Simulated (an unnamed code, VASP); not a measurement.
# Hf7NO16: VASP beside the unnamed code

```
N Hf O
1.0
    -0.85866    5.18570    5.21387
     4.25934    0.00000    5.21387
     5.11800    5.18570    0.00000
N Hf O
1 7 16
Direct
  0.08660 0.06802 0.02141
  0.47943 0.73158 0.55469
  0.04766 0.26099 0.45874
  0.56799 0.71358 0.98806
  0.51151 0.28493 0.44478
  0.00610 0.76229 0.94262
  0.44114 0.27648 0.01631
  0.93626 0.77685 0.52668
  0.38573 0.09093 0.36047
  0.88830 0.60771 0.84967
  0.84359 0.15448 0.43012
  0.35761 0.66598 0.89293
  0.10981 0.42745 0.14355
  0.59174 0.91918 0.64111
  0.61554 0.35419 0.11044
  0.13081 0.86080 0.61531
  0.27611 0.04088 0.01954
  0.80426 0.56699 0.50494
  0.05586 0.10768 0.83993
  0.51401 0.64007 0.30451
  0.18673 0.46774 0.48112
  0.68606 0.95991 0.98883
  0.46693 0.38129 0.70019
  0.01564 0.88786 0.17196
```

Alike in both runs: functional PBE; k mesh 3 × 3 × 3; occupations fermi-dirac, width 0.01 eV; collinear spin.

The unnamed code relaxed the structure, and its values are those at the end. VASP's run is a single point on that final structure, the one shown.

|  | VASP | unnamed code |
| --- | --- | --- |
| version | VASP 6.6.1 | unnamed code |
| potentials or method | VASP PAW PBE potentials, release 64 (N, Hf_pv, O) | plane-wave PAW, scalar-relativistic |
| plane-wave cutoff (eV) | 520 | 420 |
| valence electrons in the cell | 171 | 283 |

|  | VASP | unnamed code | unnamed code less VASP |
| --- | --- | --- | --- |
| gap on the k mesh at the Fermi level (eV) | 1.08 | 1.07 | -0.004 |
| pressure (GPa) | 2.3 | 4.9 | +2.62 |
| rms of the force components (eV/Å) | 0.076 | 0.011 | -0.0653 |
| net moment per atom (μB) | 0.04 | 0.04 | 0.000 |
| size of the moment on the site where the two differ most (μB) | 0.36 | 0.25 | -0.105 |

Site moments also hang on the region over which each program counts them. VASP's potentials hold 171 valence electrons a cell and the unnamed code's 283, so a difference there can come from the potentials and not from the codes. The unnamed code's warnings: stress scf threshold loose.

Spin-orbit coupling is off throughout.

How long it took:

- unnamed code: 19 min of wall time on 4 threads of an Arm Neoverse V1, started by `dft run input.yaml --threads 4 --pin off --max-ram 10240MiB --backend cpu --events-out ev --progress --plain --runs-dir out`.

Each run was timed once on a shared host, so it is rough. The unnamed code's time covers its whole relaxation, of 14 steps. The unnamed code was a development build. These times show the scale of the cost.
